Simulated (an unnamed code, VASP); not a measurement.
**AlP: VASP beside the unnamed code**

```xyz
2
Lattice="0.0000 2.7169 2.7169 2.7169 0.0000 2.7169 2.7169 2.7169 0.0000" Properties=species:S:1:pos:R:3 pbc="T T T"
Al    0.0000    0.0000    0.0000
P     1.3584    1.3584    1.3584
```

Alike in both runs: functional LDA; k mesh 8 × 8 × 8; occupations gaussian, width 0.02 eV; no spin polarisation.

The unnamed code relaxed the structure, and its values are those at the end. VASP's run is a single point on that final structure, the one shown.

```csv
,VASP,unnamed code
version,VASP 6.6.1,unnamed code
potentials or method,"VASP PAW LDA potentials, release 64 (Al, P), cutoff 500 eV","scalar-relativistic, plane waves, PAW"
valence electrons in the cell,8,8
```

VASP gave:

```
gap on the k mesh at the Fermi level (eV) : 1.41
least direct gap on the mesh (eV)         : 3.24
pressure (GPa)                            : 0.1
```

Question: What did the unnamed code give for the same quantities?

Answer: gap on the k mesh at the Fermi level (eV): 1.42; least direct gap on the mesh (eV): 3.23; pressure (GPa): 0.0.

LDA's correlation is that of Perdew and Zunger in VASP and of Perdew and Wang (1992) in the unnamed code.

How long it took:

|  | VASP | unnamed code |
| --- | --- | --- |
| wall time | not given | 1.5 s |
| run on | 1 core | 4 threads |
| processor | Intel Xeon 8259CL | Arm Neoverse V2 |
| launch command | `mpirun -np 1 vasp_std > vasp.out` | `dft run input.yaml --threads 4 --pin off --max-ram 10240MiB --backend cpu --events-out ev --progress --plain --runs-dir out` |

Each time is that of a single run on a host shared with other jobs, which can slow it. The unnamed code's time covers its whole relaxation, of 4 steps. The unnamed code was a development build.
